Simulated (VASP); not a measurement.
# CsBe2 (P-3m1) in VASP: relaxation of cell and atoms with PBE

Aim: the relaxation of cell and atoms of CsBe2 with PBE.

All numbers are computed with VASP 6.6.1; they aren't measurements. Logs are shortened: lines on timing, memory, paths and dates and some standing lists are left out, and cuts for length are marked.

### Step 1. The cell of the first run

It takes space group P-3m1 (No. 164, trigonal). The conventional cell has a = 4.329 Å, b = 4.329 Å, c = 8.560 Å, α = 90.00°, β = 90.00°, γ = 120.00°. Within 5.2 Å of Cs (site symmetry -3m) lie 6 Be at 3.97 Å and 6 Cs at 4.33 Å. Be (site symmetry 3m) has 9 Be at 3.45 to 4.33 Å and 3 Cs at 3.97 Å within 4.5 Å.

The cell was generated, and may not be a known phase.

### Step 2. Relaxation of cell and atoms, PBE

Contents of INCAR:

```
ALGO = Normal
EDIFF = 1E-7
EDIFFG = -0.04
ENCUT = 600
GGA = PE
GGA_COMPAT = False
IBRION = 2
ISIF = 3
ISMEAR = 0
LASPH = True
LCHARG = False
LREAL = False
LWAVE = False
NELM = 120
NELMIN = 4
NSW = 90
PREC = Accurate
SIGMA = 0.1
```

Contents of KPOINTS:

```
k-points
0
Gamma
  6 6 2
```

Contents of POSCAR:

```
CsBe2
1.0
    4.3293104300      0.0000000000      0.0000000000
   -2.1646552100      3.7492928100      0.0000000000
    0.0000000000      0.0000000000      8.5597670900
Cs Be
1 2
Direct
    0.0000000000      0.0000000000      0.5000000000
    0.3333333300      0.6666666700      0.8609120600
    0.6666666700      0.3333333300      0.1390879400
```

Potentials or basis: VASP PAW PBE potentials, release 64 (Cs_sv, Be).

Run with:

```bash
cat potpaw_PBE.64/Cs_sv/POTCAR potpaw_PBE.64/Be/POTCAR > POTCAR
mpirun -np 1 vasp_std > vasp.out
```

OUTCAR:

```text
EDIFF = 1E-7
   EDIFFG = -0.04
   ENCUT = 600
   GGA = PE
   IBRION = 2
   ISIF = 3
   ISMEAR = 0
   LASPH = True
   LREAL = False
   NELM = 120
   NELMIN = 4
   NSW = 90
   PREC = Accurate

 ion  position               nearest neighbor table
   1  0.000  0.000  0.500-
   2  0.333  0.667  0.861-
   3  0.667  0.333  0.139-

  LATTYP: Found a hexagonal cell.
 ALAT       =     4.3293104300
 C/A-ratio  =     1.9771663937

  Lattice vectors:

 A1 = (   4.3293104300,   0.0000000000,   0.0000000000)
 A2 = (  -2.1646552100,   3.7492928100,   0.0000000000)
 A3 = (   0.0000000000,   0.0000000000,   8.5597670900)

Analysis of symmetry for initial positions (statically):
=====================================================================
 Subroutine PRICEL returns:
 Original cell was already a primitive cell.

 Routine SETGRP: Setting up the symmetry group for a
 hexagonal supercell.

 Subroutine GETGRP returns: Found 12 space group operations
 (whereof 12 operations were pure point group operations)
 out of a pool of 24 trial point group operations.

The static configuration has the point symmetry D_3d.

Analysis of symmetry for dynamics (positions and initial velocities):
=====================================================================
 Subroutine PRICEL returns:
 Original cell was already a primitive cell.

 Routine SETGRP: Setting up the symmetry group for a
 hexagonal supercell.

 Subroutine GETGRP returns: Found 12 space group operations
 (whereof 12 operations were pure point group operations)
 out of a pool of 24 trial point group operations.

The dynamic configuration has the point symmetry D_3d.

 Subroutine INISYM returns: Found 12 space group operations
 (whereof 12 operations are pure point group operations),
 and found     1 'primitive' translations

----------------------------------------------------------------------------------------

                                     Primitive cell

  volume of cell :     138.9409

  direct lattice vectors                    reciprocal lattice vectors
     4.329310430  0.000000000  0.000000000     0.230983667  0.133358482  0.000000000
    -2.164655210  3.749292810  0.000000000     0.000000000  0.266716965  0.000000000
     0.000000000  0.000000000  8.559767090     0.000000000  0.000000000  0.116825609

  length of vectors
     4.329310430  4.329310425  8.559767090     0.266716965  0.266716965  0.116825609

  position of ions in fractional coordinates (direct lattice)
     0.000000000  0.000000000  0.500000000
     0.333333330  0.666666670  0.860912060
     0.666666670  0.333333330  0.139087940

  ion indices of the primitive-cell ions
   primitive index   ion index
                 1           1
                 2           2
                 3           3

----------------------------------------------------------------------------------------

 KPOINTS: k-points

Automatic generation of k-mesh.
 Grid dimensions read from file:
 generate k-points for:    6    6    2

 Generating k-lattice:

  Cartesian coordinates                     Fractional coordinates (reciprocal lattice)
     0.038497278  0.022226414  0.000000000     0.166666667  0.000000000  0.000000000
     0.000000000  0.044452828  0.000000000     0.000000000  0.166666667  0.000000000
     0.000000000  0.000000000  0.058412804     0.000000000  0.000000000  0.500000000

  Length of vectors
     0.044452827  0.044452828  0.058412804

  Shift w.r.t. Gamma in fractional coordinates (k-lattice)
     0.000000000  0.000000000  0.000000000

 Subroutine IBZKPT returns following result:
 ===========================================

 Found     14 irreducible k-points:

 Following reciprocal coordinates:
            Coordinates               Weight
  0.000000  0.000000  0.000000      1.000000
  0.166667  0.000000  0.000000      6.000000
  0.333333  0.000000  0.000000      6.000000
  0.500000  0.000000  0.000000      3.000000
  0.166667  0.166667  0.000000      6.000000
  0.333333  0.166667  0.000000     12.000000
  0.333333  0.333333  0.000000      2.000000
  0.000000  0.000000  0.500000      1.000000
  0.166667  0.000000  0.500000      6.000000
  0.333333  0.000000  0.500000      6.000000
  0.500000  0.000000  0.500000      3.000000
  0.166667  0.166667  0.500000      6.000000
  0.333333  0.166667  0.500000     12.000000
  0.333333  0.333333  0.500000      2.000000
   k-points           NKPTS =     14   k-points in BZ     NKDIM =     14   number of bands    NBANDS=     10
   number of dos      NEDOS =    301   number of ions     NIONS =      3
   total plane-waves  NPLWV =  90720
   dimension x,y,z NGX =    36 NGY =   36 NGZ =   70
   dimension x,y,z NGXF=    72 NGYF=   72 NGZF=  140
   ions per type =               1   2
   NGX,Y,Z   is equivalent  to a cutoff of  13.82, 13.82, 13.60 a.u.
   NGXF,Y,Z  is equivalent  to a cutoff of  27.65, 27.65, 27.19 a.u.
 SYSTEM =  unknown system
   PREC   = accura    normal or accurate (medium, high low for compatibility)
   ISTART =      0    job   : 0-new  1-cont  2-samecut
   ICHARG =      2    charge: 1-file 2-atom 10-const
   ISPIN  =      1    spin polarized calculation?
   LNONCOLLINEAR =      F non collinear calculations
   LSORBIT =      F    spin-orbit coupling
   LASPH  =      T    aspherical Exc in radial PAW
   ENCUT  =  600.0 eV  44.10 Ry    6.64 a.u.   8.65  8.65 17.10*2*pi/ulx,y,z
   NELM   =    120;   NELMIN=  4; NELMDL= -5     # of ELM steps
   EDIFF  = 0.1E-06   stopping-criterion for ELM
   LREAL  =      F    real-space projection
   EDIFFG = -.4E-01   stopping-criterion for IOM
   NSW    =     90    number of steps for IOM
   IBRION =      2    ionic relax: 0-MD 1-quasi-New 2-CG
   NFREE  =      1    steps in history (QN), initial steepest desc. (CG)
   ISIF   =      3    stress and relaxation
   ISYM   =      2    0-nonsym 1-usesym 2-fastsym
   POTIM  = 0.5000    time-step for ionic-motion
   TEBEG  =    0.0;   TEEND  =   0.0 temperature during run
   PSTRESS=    0.0 pullay stress
   NELECT =      13.0000    total number of electrons
   NUPDOWN=      -1.0000    fix difference up-down
   EMIN   =  10.00;   EMAX   =-10.00  energy-range for DOS
   EFERMI =   0.00;   METHOD = LEGACY
   ISMEAR =     0;   SIGMA  =   0.10  broadening in eV -4-tet -1-fermi 0-gaus
   EFERMI_NEDOS =   21; number of points for ismear=-14 and -15
   IALGO  =     38    algorithm
   IMIX   =      4    mixing-type and parameters
     AMIX     =   0.40;   BMIX     =  1.00
     AMIX_MAG =   1.60;   BMIX_MAG =  1.00
  volume/ion in A,a.u.               =      46.31       312.54
  Fermi-wavevector in a.u.,A,eV,Ry     =   0.743212  1.404467  7.515366  0.552364
  Thomas-Fermi vector in A             =   1.838274
   LORBIT       =      0    0 simple, 1 ext, 2 COOP (PROOUT), +10 PAW based schemes
   GGA     = PE    functional components
   LHFCALC =     F    Hartree Fock is set to
   AEXX    =    0.0000 exact exchange contribution
   IVDW    =     0    specifies the selected vdW correction
   LEPSILON=     F    determine dielectric tensor
   LRPA    =     F    only Hartree local field effects (RPA)
 conjugate gradient relaxation of ions
 non-spin polarized calculation
 Gauss-broadening in eV      SIGMA  =   0.10
  energy-cutoff  :      600.00
  volume of cell :      138.94
 maximum number of plane-waves:      4668
 NGX is ok and might be reduce to    36

--------------------------------------- Ionic step        1  -------------------------------------------

 number of electron      13.0000001 magnetization

 Free energy of the ion-electron system (eV)
  ---------------------------------------------------
  ext. energy  EPLUGINS =         0.00000000
  ---------------------------------------------------
  free energy    TOTEN  =        -2.60798996 eV

  energy without entropy =       -2.59558061  energy(sigma->0) =       -2.60178529

------------------------ aborting loop because EDIFF is reached ----------------------------------------

  FORCE on cell =-STRESS in cart. coord.  units (eV):
  Direction    XX          YY          ZZ          XY          YZ          ZX
  --------------------------------------------------------------------------------------
  -------------------------------------------------------------------------------------
  Total       -1.3238005     -1.3238005     -3.5662568     -0.0000000      0.0000000     -0.0000000
  in kB      -15.2652204    -15.2652203    -41.1237929     -0.0000000      0.0000000     -0.0000000
  external PRESSURE =     -23.8847445 kB  Pullay stress =       0.0000000 kB
[... 92 lines left out ...]
  FREE ENERGIE OF THE ION-ELECTRON SYSTEM (eV)
  ---------------------------------------------------
  free  energy   TOTEN  =        -3.6156290437 eV

  energy  without entropy=       -3.6081792466  energy(sigma->0) =       -3.61190415

 E-fermi :   8.0521     XC(G=0): -11.5546

 val. band max:        7.8718996743   @ k =   0.1667   0.0000   0.5000
 cond. band min:       8.0639957616   @ k =   0.1667   0.0000   0.5000
 fundamental gap:      0.1920960873
 Fermi energy:         8.0520796034

 k-point     1 :       0.0000    0.0000    0.0000
  band No.  band energies     occupation
      1     -16.2757      2.00000
      2      -2.6523      2.00000
      3      -0.6585      2.00000
      4      -0.6585      2.00000
      5       2.5198      2.00000
      6       7.5992      2.00000
      7       7.6480      2.00000
      8       7.6480      2.00000
      9      12.5601      0.00000
     10      14.1878      0.00000
[... 157 lines left out ...]
 k-point    14 :       0.3333    0.3333    0.5000
  band No.  band energies     occupation
      1     -14.7829      2.00000
      2      -4.0015      2.00000
      3      -4.0015      2.00000
      4      -3.8245      2.00000
      5       3.1586      2.00000
      6       3.1586      2.00000
      7      11.0770      0.00000
      8      11.0770      0.00000
      9      11.1109      0.00000
     10      16.5025      0.00000

 E-fermi :   3.7461     XC(G=0):  -9.3164

 val. band max:        3.7452192856   @ k =   0.3333   0.3333   0.0000
 cond. band min:       3.7511461877   @ k =   0.3333   0.1667   0.5000
 fundamental gap:      0.0059269021
 Fermi energy:         3.7460889361

 k-point     1 :       0.0000    0.0000    0.0000
  band No.  band energies     occupation
      1     -19.0677      2.00000
      2      -6.2605      2.00000
      3      -4.4286      2.00000
      4      -4.4286      2.00000
      5      -2.1631      2.00000
      6       4.6188      0.00000
      7       4.9282      0.00000
      8       6.1081      0.00000
      9       6.1081      0.00000
     10       9.6340      0.00000
[... 157 lines left out ...]
 k-point    14 :       0.3333    0.3333    0.5000
  band No.  band energies     occupation
      1     -18.4795      2.00000
      2      -6.5987      2.00000
      3      -6.5987      2.00000
      4      -5.4999      2.00000
      5       0.8596      2.00000
      6       0.8596      2.00000
      7       3.4123      2.00000
      8       5.5470      0.00000
      9       5.5470      0.00000
     10       8.2815      0.00000

[... ionic steps 4 to 17 ...]

--------------------------------------- Ionic step       18  -------------------------------------------

 number of electron      12.9999999 magnetization

------------------------ aborting loop because EDIFF is reached ----------------------------------------

  FORCE on cell =-STRESS in cart. coord.  units (eV):
  Direction    XX          YY          ZZ          XY          YZ          ZX
  --------------------------------------------------------------------------------------
  -------------------------------------------------------------------------------------
  Total       -0.1613786     -0.1613786      0.4268289     -0.0000000      0.0000000     -0.0000000
  in kB       -3.1821760     -3.1821760      8.4165092     -0.0000000      0.0000000     -0.0000000
  external PRESSURE =       0.6840524 kB  Pullay stress =       0.0000000 kB
[... 59 lines left out ...]
  energy  without entropy=       -5.1061308070  energy(sigma->0) =       -5.12074035

--------------------------------------- Ionic step       20  -------------------------------------------

 number of electron      12.9999999 magnetization

 Free energy of the ion-electron system (eV)
  ---------------------------------------------------
  ext. energy  EPLUGINS =         0.00000000
  ---------------------------------------------------
  free energy    TOTEN  =        -5.13575166 eV

  energy without entropy =       -5.10795165  energy(sigma->0) =       -5.12185165

 E-fermi :   2.1627     XC(G=0):  -8.1555

 val. band max:        2.1427106340   @ k =   0.3333   0.0000   0.5000
 cond. band min:       2.2383761818   @ k =   0.1667   0.1667   0.0000
 fundamental gap:      0.0956655479
 Fermi energy:         2.1627383640

 k-point     1 :       0.0000    0.0000    0.0000
  band No.  band energies     occupation
      1     -20.6221      2.00000
      2      -7.4310      2.00000
      3      -6.8348      2.00000
      4      -6.8348      2.00000
      5      -3.0005      2.00000
      6       2.4420      0.00008
      7       3.1423      0.00000
      8       4.1420      0.00000
      9       4.1420      0.00000
     10       6.9420      0.00000
[... 197 lines left out ...]
  FREE ENERGIE OF THE ION-ELECTRON SYSTEM (eV)
  ---------------------------------------------------
  free  energy   TOTEN  =        -5.1357516574 eV

  energy  without entropy=       -5.1079516460  energy(sigma->0) =       -5.12185165

 reached required accuracy - stopping structural energy minimisation
```

Run time: 6.5 min. Hardware: 1 thread of Intel Xeon 8481C, shared host; peak memory 0.33 GiB.

What came out:

```yaml
Free_energy: -5.1358 eV
Relaxed_volume: 27.33 Å³/atom
Relaxed_cell: a = 4.031 Å, b = 4.031 Å, c = 5.826 Å, α = 90.00°, β = 90.00°, γ = 120.00°
Space_group_after_relaxing_to_0.1_Å: P6/mmm (No. 191)
Pressure_after_relaxing: -0.2 GPa
Largest_force_after_relaxing: 0.013 eV/Å
Band_gap_on_the_k_mesh: zero (an odd number of electrons rules out a gap without spin polarisation)
```

Forces in eV/Å, atoms in the order of the input:
```
Cs   0.000  0.000  0.000
Be   0.000  0.000 -0.013
Be   0.000  0.000  0.013
```

Final structure:
```
Cs Be
1.0
     4.03124    0.00000    0.00000
    -2.01562    3.49115    0.00000
     0.00000    0.00000    5.82638
Cs Be
1 2
Direct
  0.00000 0.00000 0.50000
  0.33333 0.66667 0.00055
  0.66667 0.33333 0.99945
```

Caveat: the k points lie up to 0.54 Å⁻¹ apart in the final cell, too coarse for converged energies and pressures of a metal; the volume moved by over 15 % at a fixed basis, so the end points are rough; spin-orbit coupling is left out, which moves the levels of the heavy elements.

The gap in the log of VASP goes by the Fermi energy; the results here count the filled bands.